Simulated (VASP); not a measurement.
# Ba: single point with LDA

Ba:

```
CELL_PARAMETERS angstrom
-0.02852 3.05262 3.17354
3.17261 -0.03709 3.18210
3.19001 3.07857 -0.05448
ATOMIC_POSITIONS crystal
Ba 0.00000 0.00000 0.00000
```

* Program: VASP 6.6.1
* Task: single point
* Functional: LDA
* Potentials or basis: VASP PAW LDA potentials, release 64 (Ba_sv)
* Cutoff: 500 eV
* k mesh: 4 × 4 × 4
* Occupations: fermi-dirac, width 0.15 eV
* Spin: no spin polarisation
* Dipole correction: no
* Further INCAR settings: ALGO = Normal; EDIFF = 1e-06; NBANDS = 11

The pressure is -1.0 GPa and the band gap on the k mesh is zero (bands 5 and 6 overlap by 0.24 eV).

Stress tensor (GPa, compression positive):
```
-1.01  0.03  0.11
 0.03 -0.88  0.18
 0.11  0.18 -1.02
```

Levels at points of the mesh, in eV from the Fermi level:
```tsv
k point	band 3	band 4	band 5	band 6	band 7	band 8
(0.00, 0.00, 0.00)	-13.77	-13.76	-2.75	1.62	1.72	1.93
(0.50, 0.00, 0.00)	-13.84	-13.81	-0.94	1.17	1.52	1.71
(0.00, 0.50, 0.00)	-13.84	-13.81	-0.95	1.14	1.41	1.85
(0.50, 0.50, 0.00)	-13.94	-13.91	-0.79	-0.13	2.03	4.50
(0.00, 0.00, 0.50)	-13.83	-13.81	-0.97	1.10	1.52	1.77
(0.50, 0.00, 0.50)	-13.96	-13.95	-0.75	-0.20	2.34	4.50
(0.00, 0.50, 0.50)	-13.94	-13.91	-0.79	-0.14	2.05	4.50
(0.50, 0.50, 0.50)	-13.85	-13.82	-0.92	1.24	1.44	1.73
```

Run time: 16 s on 1 thread of Intel Xeon 8481C, on a shared host, peak memory 0.17 GiB.

Caveat: the k points lie up to 0.43 Å⁻¹ apart; spin-orbit coupling is left out, which moves the levels of the heavy elements.
